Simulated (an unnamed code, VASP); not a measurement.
**GaH3C2 in VASP and in the unnamed code**

File INCAR:

```
PREC     = Accurate       # precision mode
ENCUT    = 600            # plane-wave cutoff, eV
EDIFF    = 1E-6           # SCF threshold, eV
ISMEAR   = 0              # smearing method
SIGMA    = 0.1            # smearing width, eV
LREAL    = F              # projectors in reciprocal space
LASPH    = T              # aspherical terms in the spheres
NELM     = 100            # most SCF steps
ALGO     = Normal         # electronic algorithm
ISIF     = 3              # what is computed and relaxed
LWAVE    = F              # write WAVECAR
LCHARG   = F              # write CHGCAR
GGA      = PE             # functional
IBRION   = 2              # ionic algorithm
NSW      = 100            # ionic steps
EDIFFG   = -0.01          # ionic threshold
```

Contents of KPOINTS:

```
regular mesh
0
Gamma
  12 12 16
```

The input POSCAR:

```
GaH3C2
1.0
    4.6293242331      0.0000000000      0.0000000000
   -2.3146621166      4.0091123882      0.0000000000
    0.0000000000      0.0000000000      2.2180416730
Ga H C
1 3 2
Direct
    0.0000000000      0.0000000000      0.0000000000
    0.5000000000      0.0000000000      0.5000000000
    0.5000000000      0.5000000000      0.5000000000
    0.0000000000      0.5000000000      0.5000000000
    0.3333333333      0.6666666667      0.0000000000
    0.6666666667      0.3333333333      0.0000000000
```

Input for the unnamed code:

```yaml
crystal:
  lattice:
    - [4.6293242331, 0.0, 0.0]
    - [-2.3146621166, 4.0091123882, 0.0]
    - [0.0, 0.0, 2.218041673]
  atoms:
    - { symbol: Ga, position: [0.0, 0.0, 0.0] }
    - { symbol: H, position: [0.5, 0.0, 0.5] }
    - { symbol: H, position: [0.5, 0.5, 0.5] }
    - { symbol: H, position: [0.0, 0.5, 0.5] }
    - { symbol: C, position: [0.3333333333, 0.6666666667, 0.0] }
    - { symbol: C, position: [0.6666666667, 0.3333333333, 0.0] }
basis:
  ecutwfc: 420
kpoints:
  mp_grid: { grid: [12, 12, 16] }
hamiltonian:
  xc: pbe
scf:
  occupations: { method: gaussian, width: 0.1 }
output:
  forces: true
  stress: true
  eigenvalues: true
  write_density: true
  write_potential: true
  elf: true
  volumetric_format: npy
relax:
  adjacent_minimum: "off"
  f_tol: 0.01
  max_steps: 80
  cell: { stress_tol: 0.05 }
```

Change from the starting cell: species swapped into the TbCo3B2 type (P6/mmm, No. 191).

Alike in both runs: task relaxation of cell and atoms; functional PBE; k mesh 12 × 12 × 16; occupations gaussian, width 0.1 eV; no spin polarisation.

```csv
,VASP,unnamed code
version,VASP 6.6.1,unnamed code
potentials or method,"VASP PAW PBE potentials, release 64 (Ga_d, H, C)","scalar-relativistic, plane waves, PAW"
plane-wave cutoff (eV),600,420
valence electrons in the cell,24,24
```

The unnamed code gave:

| Item | Value |
| --- | --- |
| gap on the k mesh at the Fermi level, each at its own relaxed structure (eV) | none |
| relaxed volume (Å³/atom) | 6.93 |
| relaxed length of the cell vector where the two differ most in proportion (Å) | 4.636 |

What did VASP give for the same quantities?

gap on the k mesh at the Fermi level, each at its own relaxed structure (eV): none; relaxed volume (Å³/atom): 6.93; relaxed length of the cell vector where the two differ most in proportion (Å): 4.637.

A gap of «none» marks a metal or a gap that the smearing closes.

How long it took:

- unnamed code: 34 s of wall time on 1 thread of an Intel Xeon Platinum 8375C (Ice Lake), started by `dft run input.yaml --threads 1 --pin off --max-ram 2048MiB --backend cpu --events-out ev --progress --plain --runs-dir out`.

Each run was timed once on a shared host, so it is rough. The unnamed code's time covers its whole relaxation, of 6 steps. The unnamed code was a development build. These times show the scale of the cost.
